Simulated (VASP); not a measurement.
# Rb4BaSe3 (Pmm2) in VASP: further runs

Rb4BaSe3 is run at these levels: PBE; tasks: single point.

Program: VASP 6.6.1. These are calculated values, not measurements. Logs are shortened: lines on timing, memory, paths and dates and some standing lists are left out, and cuts for length are marked.

### 1 The cell of the first run

It takes space group Pmm2 (No. 25, orthorhombic). The conventional cell has a = 4.640 Å, b = 4.747 Å, c = 17.189 Å, α = 90.00°, β = 90.00°, γ = 90.00°. Within 4.2 Å of Rb (site symmetry mm2) lie 2 Se at 3.19 Å and 2 Rb at 4.03 Å. Rb (site symmetry mm2) has 5 Se at 3.49 to 3.54 Å and 10 Rb at 4.06 to 4.75 Å within 4.8 Å. Rb (site symmetry mm2) has 3 Se at 3.22 to 3.73 Å and 2 Rb at 4.06 Å within 4.2 Å. Within 4.8 Å of Rb (site symmetry mm2) lie 5 Se at 3.49 to 3.53 Å and 10 Rb at 4.03 to 4.75 Å. Ba (site symmetry mm2) has 4 Se at 3.32 Å and 5 Rb at 4.49 to 4.95 Å and 4 Ba at 4.64 to 4.75 Å within 5.0 Å. Within 4.2 Å of Se (site symmetry mm2) lie 7 Rb at 3.19 to 3.54 Å. Se (site symmetry mm2) has 4 Ba at 3.32 Å and 1 Rb at 3.73 Å within 4.4 Å. Se (site symmetry mm2) has 7 Rb at 3.22 to 3.53 Å within 4.2 Å.

The cell was generated, and may not be a known phase.

### 2 Single point, PBE

Contents of INCAR:

```
SYSTEM = Rb4BaSe3
PREC = Accurate
ENCUT = 500
EDIFF = 1E-6
ISMEAR = 0
SIGMA = 0.15
LREAL = .FALSE.
LASPH = .TRUE.
NELM = 120
ALGO = Normal
ISIF = 2
LWAVE = .FALSE.
LCHARG = .TRUE.
GGA = PE
LELF = .TRUE.
LVHAR = .TRUE.
NBANDS = 42
GGA_COMPAT = .FALSE.
```

Contents of KPOINTS:

```
Automatic mesh
0
G
  3 2 1
  0 0 0
```

Contents of POSCAR:

```
Rb4BaSe3
1.0
    4.6395687295      0.0000000000      0.0000000000
    0.0000000000      4.7467727079      0.0000000000
    0.0000000000      0.0000000000     17.1889486496
Rb Ba Se
4 1 3
Direct
    0.5000000000      0.5000000000      0.0064986570
    0.0000000000      0.5000000000      0.6730879174
    0.0000000000      0.0000000000      0.4812684129
    0.5000000000      0.0000000000      0.8168251806
    0.5000000000      0.5000000000      0.2675177625
    0.0000000000      0.5000000000      0.8792548010
    0.0000000000      0.0000000000      0.2643438009
    0.5000000000      0.0000000000      0.6112035277
```

Potentials or basis: VASP PAW PBE potentials, release 64 (Rb_sv, Ba_sv, Se).

Command:

```
cat potpaw_PBE.64/Rb_sv/POTCAR potpaw_PBE.64/Ba_sv/POTCAR potpaw_PBE.64/Se/POTCAR > POTCAR
mpirun -np 1 vasp_std > vasp.out
```

OUTCAR:

```text
SYSTEM = Rb4BaSe3
   PREC = Accurate
   ENCUT = 500
   EDIFF = 1E-6
   ISMEAR = 0
   LREAL = .FALSE.
   LASPH = .TRUE.
   NELM = 120
   ISIF = 2
   GGA = PE

 ion  position               nearest neighbor table
   1  0.500  0.500  0.006-   6 3.19   6 3.19   4 4.03   4 4.03   5 4.49
   2  0.000  0.500  0.673-   8 3.49   8 3.49   8 3.49   8 3.49   6 3.54   3 4.06   3 4.06   4 4.14
                             4 4.14   4 4.14   4 4.14
   3  0.000  0.000  0.481-   8 3.22   8 3.22   7 3.73   2 4.06   2 4.06   5 4.95   5 4.95   5 4.95
                             5 4.95
   4  0.500  0.000  0.817-   6 3.49   6 3.49   6 3.49   6 3.49   8 3.53   1 4.03   1 4.03   2 4.14
                             2 4.14   2 4.14   2 4.14
   5  0.500  0.500  0.268-   7 3.32   7 3.32   7 3.32   7 3.32   1 4.49   3 4.95   3 4.95   3 4.95
                             3 4.95
   6  0.000  0.500  0.879-   1 3.19   1 3.19   4 3.49   4 3.49   4 3.49   4 3.49   2 3.54
   7  0.000  0.000  0.264-   5 3.32   5 3.32   5 3.32   5 3.32   3 3.73
   8  0.500  0.000  0.611-   3 3.22   3 3.22   2 3.49   2 3.49   2 3.49   2 3.49   4 3.53

  LATTYP: Found a simple orthorhombic cell.
 ALAT       =     4.6395687295
 B/A-ratio  =     1.0231064533
 C/A-ratio  =     3.7048591479

  Lattice vectors:

 A1 = (   4.6395687295,   0.0000000000,   0.0000000000)
 A2 = (   0.0000000000,   4.7467727079,   0.0000000000)
 A3 = (   0.0000000000,   0.0000000000,  17.1889486496)

Analysis of symmetry for initial positions (statically):
=====================================================================
 Subroutine PRICEL returns:
 Original cell was already a primitive cell.

 Routine SETGRP: Setting up the symmetry group for a
 simple orthorhombic supercell.

 Subroutine GETGRP returns: Found  4 space group operations
 (whereof  4 operations were pure point group operations)
 out of a pool of  8 trial point group operations.

The static configuration has the point symmetry C_2v.

Analysis of symmetry for dynamics (positions and initial velocities):
=====================================================================
 Subroutine PRICEL returns:
 Original cell was already a primitive cell.

 Routine SETGRP: Setting up the symmetry group for a
 simple orthorhombic supercell.

 Subroutine GETGRP returns: Found  4 space group operations
 (whereof  4 operations were pure point group operations)
 out of a pool of  8 trial point group operations.

The dynamic configuration has the point symmetry C_2v.

 Subroutine INISYM returns: Found  4 space group operations
 (whereof  4 operations are pure point group operations),
 and found     1 'primitive' translations

----------------------------------------------------------------------------------------

                                     Primitive cell

  volume of cell :     378.5518

  direct lattice vectors                    reciprocal lattice vectors
     4.639568729  0.000000000  0.000000000     0.215537275  0.000000000  0.000000000
     0.000000000  4.746772708  0.000000000     0.000000000  0.210669451  0.000000000
     0.000000000  0.000000000 17.188948650     0.000000000  0.000000000  0.058176915

  length of vectors
     4.639568729  4.746772708 17.188948650     0.215537275  0.210669451  0.058176915

  position of ions in fractional coordinates (direct lattice)
     0.500000000  0.500000000  0.006498657
     0.000000000  0.500000000  0.673087917
     0.000000000  0.000000000  0.481268413
     0.500000000  0.000000000  0.816825181
     0.500000000  0.500000000  0.267517762
     0.000000000  0.500000000  0.879254801
     0.000000000  0.000000000  0.264343801
     0.500000000  0.000000000  0.611203528

  ion indices of the primitive-cell ions
   primitive index   ion index
                 1           1
                 2           2
                 3           3
                 4           4
                 5           5
                 6           6
                 7           7
                 8           8

----------------------------------------------------------------------------------------

 KPOINTS: Automatic mesh

Automatic generation of k-mesh.
 Grid dimensions read from file:
 generate k-points for:    3    2    1

 Generating k-lattice:

  Cartesian coordinates                     Fractional coordinates (reciprocal lattice)
     0.071845758  0.000000000  0.000000000     0.333333333  0.000000000  0.000000000
     0.000000000  0.105334725  0.000000000     0.000000000  0.500000000  0.000000000
     0.000000000  0.000000000  0.058176915     0.000000000  0.000000000  1.000000000

  Length of vectors
     0.071845758  0.105334725  0.058176915

  Shift w.r.t. Gamma in fractional coordinates (k-lattice)
     0.000000000  0.000000000  0.000000000

 Subroutine IBZKPT returns following result:
 ===========================================

 Found      4 irreducible k-points:

 Following reciprocal coordinates:
            Coordinates               Weight
  0.000000  0.000000  0.000000      1.000000
  0.333333  0.000000  0.000000      2.000000
  0.000000  0.500000  0.000000      1.000000
  0.333333  0.500000  0.000000      2.000000
   k-points           NKPTS =      4   k-points in BZ     NKDIM =      4   number of bands    NBANDS=     42
   number of dos      NEDOS =    301   number of ions     NIONS =      8
   total plane-waves  NPLWV = 163296
   dimension x,y,z NGX =    36 NGY =   36 NGZ =  126
   dimension x,y,z NGXF=    72 NGYF=   72 NGZF=  252
   ions per type =               4   1   3
   NGX,Y,Z   is equivalent  to a cutoff of  12.90, 12.61, 12.19 a.u.
   NGXF,Y,Z  is equivalent  to a cutoff of  25.80, 25.22, 24.37 a.u.
 SYSTEM =  Rb4BaSe3
   PREC   = accura    normal or accurate (medium, high low for compatibility)
   ISTART =      0    job   : 0-new  1-cont  2-samecut
   ICHARG =      2    charge: 1-file 2-atom 10-const
   ISPIN  =      1    spin polarized calculation?
   LNONCOLLINEAR =      F non collinear calculations
   LSORBIT =      F    spin-orbit coupling
   LASPH  =      T    aspherical Exc in radial PAW
   ENCUT  =  500.0 eV  36.75 Ry    6.06 a.u.   8.46  8.65 31.34*2*pi/ulx,y,z
   NELM   =    120;   NELMIN=  2; NELMDL= -5     # of ELM steps
   EDIFF  = 0.1E-05   stopping-criterion for ELM
   LREAL  =      F    real-space projection
   EDIFFG = 0.1E-04   stopping-criterion for IOM
   NSW    =      0    number of steps for IOM
   IBRION =     -1    ionic relax: 0-MD 1-quasi-New 2-CG
   NFREE  =      0    steps in history (QN), initial steepest desc. (CG)
   ISIF   =      2    stress and relaxation
   ISYM   =      2    0-nonsym 1-usesym 2-fastsym
   POTIM  = 0.5000    time-step for ionic-motion
   TEBEG  =    0.0;   TEEND  =   0.0 temperature during run
   PSTRESS=    0.0 pullay stress
   NELECT =      64.0000    total number of electrons
   NUPDOWN=      -1.0000    fix difference up-down
   EMIN   =  10.00;   EMAX   =-10.00  energy-range for DOS
   EFERMI =   0.00;   METHOD = LEGACY
   ISMEAR =     0;   SIGMA  =   0.15  broadening in eV -4-tet -1-fermi 0-gaus
   EFERMI_NEDOS =   21; number of points for ismear=-14 and -15
   IALGO  =     38    algorithm
   IMIX   =      4    mixing-type and parameters
     AMIX     =   0.40;   BMIX     =  1.00
     AMIX_MAG =   1.60;   BMIX_MAG =  1.00
  volume/ion in A,a.u.               =      47.32       319.32
  Fermi-wavevector in a.u.,A,eV,Ry     =   0.905232  1.710640 11.149216  0.819444
  Thomas-Fermi vector in A             =   2.028774
   LORBIT       =      0    0 simple, 1 ext, 2 COOP (PROOUT), +10 PAW based schemes
   GGA     = PE    functional components
   LHFCALC =     F    Hartree Fock is set to
   AEXX    =    0.0000 exact exchange contribution
   IVDW    =     0    specifies the selected vdW correction
   LEPSILON=     F    determine dielectric tensor
   LRPA    =     F    only Hartree local field effects (RPA)
 non-spin polarized calculation
 Gauss-broadening in eV      SIGMA  =   0.15
  energy-cutoff  :      500.00
  volume of cell :      378.55
 maximum number of plane-waves:      9670
 NGX is ok and might be reduce to    36
   NGX = 17   NGY = 17   NGZ = 63

 number of electron      64.0000000 magnetization

 Free energy of the ion-electron system (eV)
  ---------------------------------------------------
  ext. energy  EPLUGINS =         0.00000000
  ---------------------------------------------------
  free energy    TOTEN  =       -24.25975468 eV

  energy without entropy =      -24.21161727  energy(sigma->0) =      -24.23568597

 E-fermi :   0.5869     XC(G=0):  -6.8817

 val. band max:        0.5722782968   @ k =   0.0000   0.0000   0.0000
 cond. band min:       0.9813969965   @ k =   0.0000   0.0000   0.0000
 fundamental gap:      0.4091186997
 Fermi energy:         0.5869441395

 k-point     1 :       0.0000    0.0000    0.0000
  band No.  band energies     occupation
      1     -28.6413      2.00000
      2     -27.0159      2.00000
      3     -26.7562      2.00000
      4     -25.7527      2.00000
      5     -25.7096      2.00000
      6     -14.0097      2.00000
[... 34 lines left out ...]
     41       3.9892      0.00000
     42       4.3133      0.00000

 k-point     2 :       0.3333    0.0000    0.0000
  band No.  band energies     occupation
      1     -28.6341      2.00000
      2     -27.0123      2.00000
      3     -26.7525      2.00000
      4     -25.7418      2.00000
      5     -25.7133      2.00000
      6     -14.0299      2.00000
[... 34 lines left out ...]
     41       4.6639      0.00000
     42       4.9516      0.00000

 k-point     3 :       0.0000    0.5000    0.0000
  band No.  band energies     occupation
      1     -28.6339      2.00000
      2     -27.0127      2.00000
      3     -26.7528      2.00000
      4     -25.7383      2.00000
      5     -25.7168      2.00000
      6     -14.0945      2.00000
[... 34 lines left out ...]
     41       4.5181      0.00000
     42       4.8272      0.00000

 k-point     4 :       0.3333    0.5000    0.0000
  band No.  band energies     occupation
      1     -28.6274      2.00000
      2     -27.0091      2.00000
      3     -26.7492      2.00000
      4     -25.7349      2.00000
      5     -25.7134      2.00000
      6     -13.9814      2.00000
[... 34 lines left out ...]
     41       4.5771      0.00000
     42       4.7061      0.00000

------------------------ aborting loop because EDIFF is reached ----------------------------------------

  FORCE on cell =-STRESS in cart. coord.  units (eV):
  Direction    XX          YY          ZZ          XY          YZ          ZX
  --------------------------------------------------------------------------------------
  -------------------------------------------------------------------------------------
  Total        0.7453680      0.8052714      0.9095471      0.0000000      0.0000000      0.0000000
  in kB        3.1546849      3.4082192      3.8495539      0.0000000      0.0000000      0.0000000
  external PRESSURE =       3.4708193 kB  Pullay stress =       0.0000000 kB

 VOLUME and BASIS-vectors are now :
 -----------------------------------------------------------------------------
  energy-cutoff  :      500.00
  volume of cell :      378.55
      direct lattice vectors                 reciprocal lattice vectors
     4.639568729  0.000000000  0.000000000     0.215537275  0.000000000  0.000000000
     0.000000000  4.746772708  0.000000000     0.000000000  0.210669451  0.000000000
     0.000000000  0.000000000 17.188948650     0.000000000  0.000000000  0.058176915

 POSITION                                       TOTAL-FORCE (eV/Angst)
 -----------------------------------------------------------------------------------
      2.31978      2.37339      0.11171         0.000000      0.000000      0.021113
      0.00000      2.37339     11.56967         0.000000      0.000000     -0.015195
      0.00000      0.00000      8.27250         0.000000      0.000000     -0.003471
      2.31978      0.00000     14.04037         0.000000      0.000000     -0.009153
      2.31978      2.37339      4.59835         0.000000      0.000000     -0.041480
      0.00000      2.37339     15.11347         0.000000      0.000000     -0.017278
      0.00000      0.00000      4.54379         0.000000      0.000000      0.064408
      2.31978      0.00000     10.50595         0.000000      0.000000      0.001055
 -----------------------------------------------------------------------------------
    total drift:                                0.000000      0.000000     -0.000263

  FREE ENERGIE OF THE ION-ELECTRON SYSTEM (eV)
  ---------------------------------------------------
  free  energy   TOTEN  =       -24.2597546826 eV

  energy  without entropy=      -24.2116172651  energy(sigma->0) =      -24.23568597
```

Wall time 2 min (1 thread of Intel Xeon (Emerald Rapids), shared host); peak memory 0.42 GiB.

What came out:

```yaml
Free_energy: -24.2598 eV
Pressure: 0.3 GPa
Largest_force: 0.064 eV/Å
Band_gap_on_the_k_mesh: 0.07 eV
```

Forces in eV/Å, atoms in the order of the input:
```
Rb   0.000  0.000  0.021
Rb   0.000  0.000 -0.015
Rb   0.000  0.000 -0.003
Rb   0.000  0.000 -0.009
Ba   0.000  0.000 -0.041
Se   0.000  0.000 -0.017
Se   0.000  0.000  0.064
Se   0.000  0.000  0.001
```

Caveat: the k points lie up to 0.66 Å⁻¹ apart; the smearing spreads over this small gap; semilocal functionals underestimate gaps, and a narrow one can read as zero; spin-orbit coupling is left out, which moves the levels of the heavy elements.

### 3 Single point, PBE

This run uses another cell than the first one, of 46.96 Å³/atom.

Contents of INCAR:

```
PREC = Accurate
ENCUT = 500
EDIFF = 1E-6
ISMEAR = 0
SIGMA = 0.15
LREAL = False
LASPH = True
NELM = 120
ALGO = Normal
ISIF = 2
LWAVE = False
LCHARG = False
GGA = PE
NBANDS = 42
GGA_COMPAT = False
```

Contents of KPOINTS:

```
Automatic mesh
0
Gamma
  3 2 1
```

Contents of POSCAR:

```
Rb4BaSe3
1.0
    5.3963264436      0.0000000000      0.0000000000
    0.0000000000      4.9416413501      0.0000000000
    0.0000000000      0.0000000000     14.0878668654
Rb Ba Se
4 1 3
Direct
    0.0000000000      0.0000000000      0.4118230923
    0.0000000000      0.5000000000      0.8341368288
    0.5000000000      0.5000000000      0.1399809838
    0.5000000000      0.0000000000      0.5870936008
    0.0000000000      0.0000000000      0.0827117636
    0.0000000000      0.5000000000      0.6090418178
    0.5000000000      0.5000000000      0.3613576816
    0.5000000000      0.0000000000      0.9738542214
```

Potentials or basis: VASP PAW PBE potentials, release 64 (Rb_sv, Ba_sv, Se).

Command:

```
cat potpaw_PBE.64/Rb_sv/POTCAR potpaw_PBE.64/Ba_sv/POTCAR potpaw_PBE.64/Se/POTCAR > POTCAR
mpirun -np 1 vasp_std > vasp.out
```

It took 81 s on 1 thread of Intel Xeon 8481C, shared host; peak memory 0.42 GiB.

It converged, with:

- Free energy: -22.0767 eV
- Pressure: 0.0 GPa
- Largest force: 0.070 eV/Å
- Band gap on the k mesh: 0.01 eV

Forces on the atoms (eV/Å):
```
Rb   0.000  0.000 -0.042
Rb   0.000  0.000  0.015
Rb   0.000  0.000 -0.012
Rb   0.000  0.000  0.070
Ba   0.000  0.000  0.024
Se   0.000  0.000 -0.007
Se   0.000  0.000 -0.024
Se   0.000  0.000 -0.023
```

Stress tensor (GPa, compression positive):
```
-0.04  0.00  0.00
 0.00 -0.10  0.00
 0.00  0.00  0.20
```

Levels at points of the mesh, in eV from the valence-band top:
```
           k point  band 30  band 31  band 32  band 33  band 34  band 35
(0.00, 0.00, 0.00)    -0.21    -0.04     0.00     0.01     1.06     1.73
(0.00, 0.50, 0.00)    -0.48    -0.12    -0.09     1.02     1.60     1.70
```

Caveat: the k points lie up to 0.64 Å⁻¹ apart; semilocal functionals underestimate gaps, and a narrow one can read as zero; spin-orbit coupling is left out, which moves the levels of the heavy elements.

The gap in the log of VASP goes by the Fermi energy; the results here count the filled bands.